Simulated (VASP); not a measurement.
# Ti5Sn3O16 (P1) in VASP: single point with PBEsol

Aim: the single point of Ti5Sn3O16 with PBEsol.

Everything below comes from runs of VASP 6.6.1. Logs are shortened: lines on timing, memory, paths and dates and some standing lists are left out, and cuts for length are marked.

## (1) The cell of the first run

The typed cell holds 72 atoms: a = 9.318 Å, b = 9.318 Å, c = 9.128 Å, α = 90.00°, β = 90.00°, γ = 90.00°.

## (2) Single point, PBEsol

Contents of INCAR:

```
SYSTEM = Ti5Sn3O16
  PREC = Accurate
  ENCUT = 700
  EDIFF = 1E-6
  ISMEAR = -1
  SIGMA = 0.05
  LREAL = Auto
  LASPH = .TRUE.
  NELM = 120
  ALGO = Normal
  ISIF = 2
  LWAVE = .FALSE.
  LCHARG = .FALSE.
  GGA = PS
  NBANDS = 339
  ISYM = -1
  GGA_COMPAT = .FALSE.
```

Contents of KPOINTS:

```
explicit points
1
Reciprocal
  0.25000000   0.25000000   0.25000000 1
```

Contents of POSCAR:

```
Ti5Sn3O16
1.0
    9.3178280000      0.0000000000      0.0000000000
    0.0000000000      9.3178280000      0.0000000000
    0.0000000000      0.0000000000      9.1280950000
Ti Sn O
15 9 48
Direct
    0.9991960000      0.0001090000      0.9993510000
    0.0005730000      0.0024950000      0.3346600000
    0.0025740000      0.9963560000      0.6658110000
    0.5033340000      0.0029940000      0.9984320000
    0.5058450000      0.9997710000      0.3302040000
    0.5006380000      0.9987480000      0.6684230000
    0.2485960000      0.2500970000      0.1693140000
    0.2456170000      0.2521960000      0.5007680000
    0.2523330000      0.2508470000      0.8333630000
    0.7496340000      0.2506840000      0.1634480000
    0.7474970000      0.2514400000      0.4992270000
    0.7527640000      0.2486060000      0.8303070000
    0.7504160000      0.7489910000      0.1665700000
    0.7512540000      0.7500310000      0.4990810000
    0.7503280000      0.7453260000      0.8326620000
    0.9953150000      0.4978960000      0.9984640000
    0.9991380000      0.5034710000      0.3339040000
    0.9979200000      0.4963830000      0.6652890000
    0.5017700000      0.4996620000      0.0026810000
    0.5028070000      0.4996040000      0.3359040000
    0.5005830000      0.4977250000      0.6672140000
    0.2521060000      0.7488400000      0.1641890000
    0.2526580000      0.7475770000      0.5021310000
    0.2484690000      0.7503540000      0.8311000000
    0.1523400000      0.1513600000      0.0000470000
    0.1543480000      0.1521780000      0.3294550000
    0.1507470000      0.1506530000      0.6668210000
    0.1511880000      0.6512530000      0.9966440000
    0.1539450000      0.6500050000      0.3353500000
    0.1487400000      0.6544090000      0.6650720000
    0.6521490000      0.1507250000      0.0015210000
    0.6549210000      0.1511490000      0.3351840000
    0.6514970000      0.1493620000      0.6680060000
    0.6538220000      0.6559140000      0.0018490000
    0.6537170000      0.6524520000      0.3337880000
    0.6511920000      0.6530460000      0.6665490000
    0.3455080000      0.3527190000      0.9989890000
    0.3506490000      0.3497290000      0.3332140000
    0.3438320000      0.3499200000      0.6689370000
    0.3452790000      0.8495430000      0.0021840000
    0.3446700000      0.8472530000      0.3311380000
    0.3449190000      0.8443400000      0.6661690000
    0.8473090000      0.3513160000      0.0004000000
    0.8472850000      0.3452510000      0.3320750000
    0.8449240000      0.3486080000      0.6699860000
    0.8454480000      0.8468380000      0.9998510000
    0.8451130000      0.8536400000      0.3306770000
    0.8473970000      0.8478200000      0.6670630000
    0.0939710000      0.3983360000      0.1664010000
    0.0990160000      0.4040060000      0.5001700000
    0.0988350000      0.4036310000      0.8346620000
    0.0959290000      0.9025950000      0.1644930000
    0.0953010000      0.9033600000      0.5016540000
    0.0993730000      0.9034000000      0.8354370000
    0.5992900000      0.4012840000      0.1672110000
    0.5998620000      0.4058250000      0.4996080000
    0.5964930000      0.4016200000      0.8270820000
    0.5962780000      0.9004680000      0.1630900000
    0.5979620000      0.9002320000      0.5032900000
    0.5976510000      0.9020130000      0.8338370000
    0.4038420000      0.0976290000      0.1664450000
    0.4037760000      0.0987110000      0.5002490000
    0.4069580000      0.0974890000      0.8324830000
    0.4006270000      0.5998920000      0.1647160000
    0.4002410000      0.5959950000      0.5029760000
    0.4016830000      0.5974940000      0.8319840000
    0.8988590000      0.0963060000      0.1688270000
    0.9054020000      0.1011250000      0.5019090000
    0.9031930000      0.0978540000      0.8368040000
    0.9003120000      0.5963290000      0.1685220000
    0.9026870000      0.5972410000      0.5017010000
    0.9020970000      0.5970410000      0.8343040000
```

Potentials or basis: VASP PAW PBE potentials, release 64 (Ti_sv, Sn_d, O).

Command:

```sh
$ cat potpaw_PBE.64/Ti_sv/POTCAR potpaw_PBE.64/Sn_d/POTCAR potpaw_PBE.64/O/POTCAR > POTCAR
$ mpirun -np 1 vasp_std > vasp.out
```

OUTCAR:

```text
SYSTEM = Ti5Sn3O16
   PREC = Accurate
   ENCUT = 700
   EDIFF = 1E-6
   ISMEAR = -1
   LREAL = Auto
   LASPH = .TRUE.
   NELM = 120
   ISIF = 2
   GGA = PS
   ISYM = -1

 ion  position               nearest neighbor table
   1  0.999  0.000  0.999-  69 1.96  52 1.98  54 1.98  25 2.01  67 2.02  46 2.02
   2  0.001  0.002  0.335-  67 1.99  53 1.99  68 1.99  26 2.00  47 2.01  52 2.02
   3  0.003  0.996  0.666-  53 1.93  54 1.99  27 1.99  48 2.00  68 2.00  69 2.05
   4  0.503  0.003  0.998-  31 1.95  63 1.97  60 1.98  58 1.98  61 2.00  40 2.05
   5  0.506  1.000  0.330-  58 1.97  32 1.98  61 1.99  59 2.02  62 2.04  41 2.07
   6  0.501  0.999  0.668-  63 1.96  60 1.98  59 1.98  33 1.99  62 2.01  42 2.04
   7  0.249  0.250  0.169-  26 1.93  49 2.00  38 2.00  25 2.01  61 2.03  37 2.04
   8  0.246  0.252  0.501-  50 1.97  27 1.99  39 2.01  26 2.01  38 2.03  62 2.05
   9  0.252  0.251  0.833-  39 1.96  37 1.99  25 2.01  51 2.02  27 2.02  63 2.03
  10  0.750  0.251  0.163-  31 1.97  43 1.98  55 1.98  44 1.99  67 2.00  32 2.02
  11  0.747  0.251  0.499-  32 1.96  44 1.99  56 1.99  45 2.02  33 2.02  68 2.03
  12  0.753  0.249  0.830-  45 1.94  33 1.99  69 1.99  43 2.03  31 2.04  57 2.04
  13  0.750  0.749  0.167-  34 1.96  46 1.98  35 1.99  47 1.99  70 1.99  58 2.01
  14  0.751  0.750  0.499-  35 1.98  48 2.00  59 2.00  71 2.00  36 2.01  47 2.01
  15  0.750  0.745  0.833-  34 1.97  36 1.97  72 1.98  46 2.00  48 2.00  60 2.04
  16  0.995  0.498  0.998-  43 1.94  72 1.96  51 1.98  70 2.01  49 2.01  28 2.04  18 3.04  17 3.06
                            24 3.66  22 3.67
  17  0.999  0.503  0.334-  70 1.97  71 1.98  29 1.99  50 2.01  49 2.02  44 2.04  18 3.03  16 3.06
                            23 3.62  22 3.63
  18  0.998  0.496  0.665-  50 1.97  71 1.97  45 1.98  51 2.01  72 2.01  30 2.04  17 3.03  16 3.04
                            23 3.65  24 3.65
  19  0.502  0.500  0.003-  55 1.98  64 1.99  37 2.00  34 2.03  66 2.03  57 2.05  20 3.04  21 3.06
                            22 3.60  24 3.67
  20  0.503  0.500  0.336-  56 1.95  38 1.99  35 2.00  55 2.00  65 2.01  64 2.05  21 3.02  19 3.04
                            23 3.62  22 3.65
  21  0.501  0.498  0.667-  57 1.93  56 1.98  65 1.99  66 1.99  39 2.01  36 2.02  20 3.02  19 3.06
                            23 3.61  24 3.65
  22  0.252  0.749  0.164-  40 1.95  64 1.96  41 1.98  28 2.01  29 2.03  52 2.04  24 3.04  23 3.08
                            19 3.60  17 3.63  20 3.65  16 3.67
  23  0.253  0.748  0.502-  42 1.95  65 1.97  30 1.98  29 2.00  41 2.01  53 2.06  24 3.00  22 3.08
                            21 3.61  20 3.62  17 3.62  18 3.65
  24  0.248  0.750  0.831-  42 1.96  28 1.99  30 1.99  54 1.99  66 2.02  40 2.03  23 3.00  22 3.04
                            21 3.65  18 3.65  16 3.66  19 3.67
  25  0.152  0.151  0.000-   1 2.01   7 2.01   9 2.01
  26  0.154  0.152  0.329-   7 1.93   2 2.00   8 2.01
  27  0.151  0.151  0.667-   3 1.99   8 1.99   9 2.02
  28  0.151  0.651  0.997-  24 1.99  22 2.01  16 2.04
  29  0.154  0.650  0.335-  17 1.99  23 2.00  22 2.03
  30  0.149  0.654  0.665-  23 1.98  24 1.99  18 2.04
[... 40 lines left out ...]
  71  0.903  0.597  0.502-  18 1.97  17 1.98  14 2.00
  72  0.902  0.597  0.834-  16 1.96  15 1.98  18 2.01

IMPORTANT INFORMATION: All symmetrisations will be switched off!
NOSYMM: (Re-)initialisation of all symmetry stuff for point group C_1.

----------------------------------------------------------------------------------------

                                     Primitive cell

  volume of cell :     792.5187

  direct lattice vectors                    reciprocal lattice vectors
     9.317828000  0.000000000  0.000000000     0.107321148  0.000000000  0.000000000
     0.000000000  9.317828000  0.000000000     0.000000000  0.107321148  0.000000000
     0.000000000  0.000000000  9.128095000     0.000000000  0.000000000  0.109551883

  length of vectors
     9.317828000  9.317828000  9.128095000     0.107321148  0.107321148  0.109551883

  position of ions in fractional coordinates (direct lattice)
     0.999196000  0.000109000  0.999351000
     0.000573000  0.002495000  0.334660000
     0.002574000  0.996356000  0.665811000
     0.503334000  0.002994000  0.998432000
     0.505845000  0.999771000  0.330204000
     0.500638000  0.998748000  0.668423000
[... 64 lines left out ...]
     0.902687000  0.597241000  0.501701000
     0.902097000  0.597041000  0.834304000

  ion indices of the primitive-cell ions
   primitive index   ion index
                 1           1
                 2           2
                 3           3
                 4           4
                 5           5
                 6           6
[... 64 lines left out ...]
                71          71
                72          72

----------------------------------------------------------------------------------------

 KPOINTS: explicit points

Read explicit list of k-points.

 Found      1 k-points:

 Following reciprocal coordinates:
            Coordinates               Weight
  0.250000  0.250000  0.250000      1.000000
   k-points           NKPTS =      1   k-points in BZ     NKDIM =      1   number of bands    NBANDS=    339
   number of dos      NEDOS =    301   number of ions     NIONS =     72
   total plane-waves  NPLWV = 512000
   dimension x,y,z NGX =    80 NGY =   80 NGZ =   80
   dimension x,y,z NGXF=   160 NGYF=  160 NGZF=  160
   ions per type =              15   9  48
   NGX,Y,Z   is equivalent  to a cutoff of  14.27, 14.27, 14.57 a.u.
   NGXF,Y,Z  is equivalent  to a cutoff of  28.55, 28.55, 29.14 a.u.
 SYSTEM =  Ti5Sn3O16
   PREC   = accura    normal or accurate (medium, high low for compatibility)
   ISTART =      0    job   : 0-new  1-cont  2-samecut
   ICHARG =      2    charge: 1-file 2-atom 10-const
   ISPIN  =      1    spin polarized calculation?
   LNONCOLLINEAR =      F non collinear calculations
   LSORBIT =      F    spin-orbit coupling
   LASPH  =      T    aspherical Exc in radial PAW
   ENCUT  =  700.0 eV  51.45 Ry    7.17 a.u.  20.10 20.10 19.69*2*pi/ulx,y,z
   NELM   =    120;   NELMIN=  2; NELMDL= -5     # of ELM steps
   EDIFF  = 0.1E-05   stopping-criterion for ELM
   LREAL  =      T    real-space projection
   EDIFFG = 0.1E-04   stopping-criterion for IOM
   NSW    =      0    number of steps for IOM
   IBRION =     -1    ionic relax: 0-MD 1-quasi-New 2-CG
   NFREE  =      0    steps in history (QN), initial steepest desc. (CG)
   ISIF   =      2    stress and relaxation
   ISYM   =     -1    0-nonsym 1-usesym 2-fastsym
   POTIM  = 0.5000    time-step for ionic-motion
   TEBEG  =    0.0;   TEEND  =   0.0 temperature during run
   PSTRESS=    0.0 pullay stress
   NELECT =     594.0000    total number of electrons
   NUPDOWN=      -1.0000    fix difference up-down
   EMIN   =  10.00;   EMAX   =-10.00  energy-range for DOS
   EFERMI =   0.00;   METHOD = LEGACY
   ISMEAR =    -1;   SIGMA  =   0.05  broadening in eV -4-tet -1-fermi 0-gaus
   EFERMI_NEDOS =   21; number of points for ismear=-14 and -15
   IALGO  =     38    algorithm
   IMIX   =      4    mixing-type and parameters
     AMIX     =   0.40;   BMIX     =  1.00
     AMIX_MAG =   1.60;   BMIX_MAG =  1.00
  volume/ion in A,a.u.               =      11.01        74.28
  Fermi-wavevector in a.u.,A,eV,Ry     =   1.487078  2.810170 30.087944  2.211402
  Thomas-Fermi vector in A             =   2.600284
   LORBIT       =      0    0 simple, 1 ext, 2 COOP (PROOUT), +10 PAW based schemes
   GGA     = PS    functional components
   LHFCALC =     F    Hartree Fock is set to
   AEXX    =    0.0000 exact exchange contribution
   IVDW    =     0    specifies the selected vdW correction
   LEPSILON=     F    determine dielectric tensor
   LRPA    =     F    only Hartree local field effects (RPA)
 non-spin polarized calculation
  energy-cutoff  :      700.00
  volume of cell :      792.52
 maximum number of plane-waves:     33319
 NGX is ok and might be reduce to    80

 number of electron     594.0000005 magnetization

 Free energy of the ion-electron system (eV)
  ---------------------------------------------------
  ext. energy  EPLUGINS =         0.00000000
  ---------------------------------------------------
  free energy    TOTEN  =      -594.54050830 eV

  energy without entropy =     -594.54050829  energy(sigma->0) =     -594.54050829

 E-fermi :   6.1411     XC(G=0): -11.6144

 val. band max:        5.1147555488   @ k =   0.2500   0.2500   0.2500
 cond. band min:       7.1860076904   @ k =   0.2500   0.2500   0.2500
 fundamental gap:      2.0712521416
 Fermi energy:         6.1411480085

 k-point     1 :       0.2500    0.2500    0.2500
  band No.  band energies     occupation
      1     -51.7415      2.00000
      2     -51.7122      2.00000
      3     -51.7092      2.00000
      4     -51.6522      2.00000
      5     -51.6510      2.00000
      6     -51.5919      2.00000
[... 301 lines left out ...]
    308       7.6194      0.00000
    309       7.6658      0.00000
 [bands above 309 left out]

------------------------ aborting loop because EDIFF is reached ----------------------------------------

  FORCE on cell =-STRESS in cart. coord.  units (eV):
  Direction    XX          YY          ZZ          XY          YZ          ZX
  --------------------------------------------------------------------------------------
  -------------------------------------------------------------------------------------
  Total       10.5325758      9.0718696     10.1092677      2.3451319     -1.2468112      0.8099983
  in kB       21.2929407     18.3399375     20.4371696      4.7409823     -2.5205872      1.6375145
  external PRESSURE =      20.0233493 kB  Pullay stress =       0.0000000 kB

 VOLUME and BASIS-vectors are now :
 -----------------------------------------------------------------------------
  energy-cutoff  :      700.00
  volume of cell :      792.52
      direct lattice vectors                 reciprocal lattice vectors
     9.317828000  0.000000000  0.000000000     0.107321148  0.000000000  0.000000000
     0.000000000  9.317828000  0.000000000     0.000000000  0.107321148  0.000000000
     0.000000000  0.000000000  9.128095000     0.000000000  0.000000000  0.109551883

 POSITION                                       TOTAL-FORCE (eV/Angst)
 -----------------------------------------------------------------------------------
      9.31034      0.00102      9.12217         0.104257     -0.050912      0.378883
      0.00534      0.02325      3.05481        -0.353375     -0.126796     -0.434352
      0.02398      9.28387      6.07759        -0.210524      0.150575     -0.012530
      4.68998      0.02790      9.11378        -0.561239     -0.579184      0.091701
      4.71338      9.31569      3.01413        -0.804793     -0.186003      0.257818
      4.66486      9.30616      6.10143        -0.215491     -0.118563     -0.424563
[... 64 lines left out ...]
      8.41108      5.56499      4.57957        -1.814312      1.723872     -0.143188
      8.40558      5.56313      7.61561        -1.761127      1.716204     -0.619799
 -----------------------------------------------------------------------------------
    total drift:                                0.007877     -0.004032      0.019514

  FREE ENERGIE OF THE ION-ELECTRON SYSTEM (eV)
  ---------------------------------------------------
  free  energy   TOTEN  =      -594.5405082962 eV

  energy  without entropy=     -594.5405082907  energy(sigma->0) =     -594.54050829
```

It took 15 min on 1 thread of Intel Xeon 6975P-C (Granite Rapids), shared host; peak memory 1.1 GiB.

What came out:

```
Free energy            : -594.5405 eV
Pressure               : 2.0 GPa
Largest force          : 3.299 eV/Å
Band gap on the k mesh : 2.07 eV
```

Forces in eV/Å, atoms in the order of the input:
```
Ti   0.104 -0.051  0.379
Ti  -0.353 -0.127 -0.434
Ti  -0.211  0.151 -0.013
Ti  -0.561 -0.579  0.092
Ti  -0.805 -0.186  0.258
Ti  -0.215 -0.119 -0.425
Ti  -0.053  0.016 -0.474
Ti   0.557 -0.584  0.134
Ti  -0.354  0.043  0.503
Ti   0.280 -0.367  0.242
Ti   0.135 -0.586 -0.437
Ti  -0.344 -0.371  0.013
Ti   0.356  0.544 -0.220
Ti  -0.078  0.529  0.207
Ti   0.093  0.576 -0.019
Sn   1.582  0.806  0.852
Sn   0.204 -0.721 -0.441
Sn   0.783  0.701  0.972
Sn  -0.165  0.285 -1.305
Sn  -0.819  0.770 -0.994
Sn  -0.584  0.756 -0.074
Sn  -1.196  0.336  0.410
Sn  -0.557  0.614 -1.341
Sn   0.425 -0.359  1.105
O    0.387  0.450 -0.019
O    0.134  0.361  0.406
O    0.495  0.579 -0.109
O   -0.556 -0.515  0.428
O   -0.181 -0.063 -0.377
O   -0.790 -0.798  0.158
O    0.491  0.662 -0.089
O    0.051  0.293  0.076
O    0.650  0.714 -0.079
O    0.906  0.545 -0.164
O    1.323  1.304  0.058
O    1.593  1.320 -0.049
O   -1.359 -1.837 -0.057
O   -1.832 -1.699  0.056
O   -1.362 -1.641 -0.331
O    1.778  1.651 -0.928
O    1.834  1.682  0.582
O    2.222  2.313  0.160
O   -2.337 -2.328 -0.076
O   -1.183 -0.941  0.333
O   -1.407 -1.555 -0.156
O   -0.033 -0.213  0.000
O   -0.218 -0.670  0.355
O   -0.158 -0.308 -0.012
O    1.461 -1.211  0.186
O    1.468 -1.791 -0.277
O    1.422 -1.702 -0.465
O   -1.285  1.227  0.294
O   -0.946  0.990 -0.090
O   -1.736  1.581 -0.205
O    1.361 -1.366  0.124
O    1.903 -2.090  0.322
O    1.907 -1.848  1.544
O   -0.084  0.281  0.405
O   -0.147  0.151 -0.297
O   -0.158  0.078 -0.060
O    0.257 -0.076  0.175
O    0.055 -0.194 -0.022
O   -0.303  0.090 -0.004
O    0.787 -0.665  0.671
O    0.285 -0.155 -0.371
O   -0.019  0.246  0.400
O    0.325  0.011 -0.109
O    0.024 -0.186 -0.049
O   -0.128  0.055 -0.224
O   -1.545  1.746 -0.340
O   -1.814  1.724 -0.143
O   -1.761  1.716 -0.620
```

Caveat: the PAW data sets were made with another functional, which shifts forces and pressure a little; spin-orbit coupling is left out, which moves the levels of the heavy elements; a shifted mesh leaves out Γ, where band edges can lie.
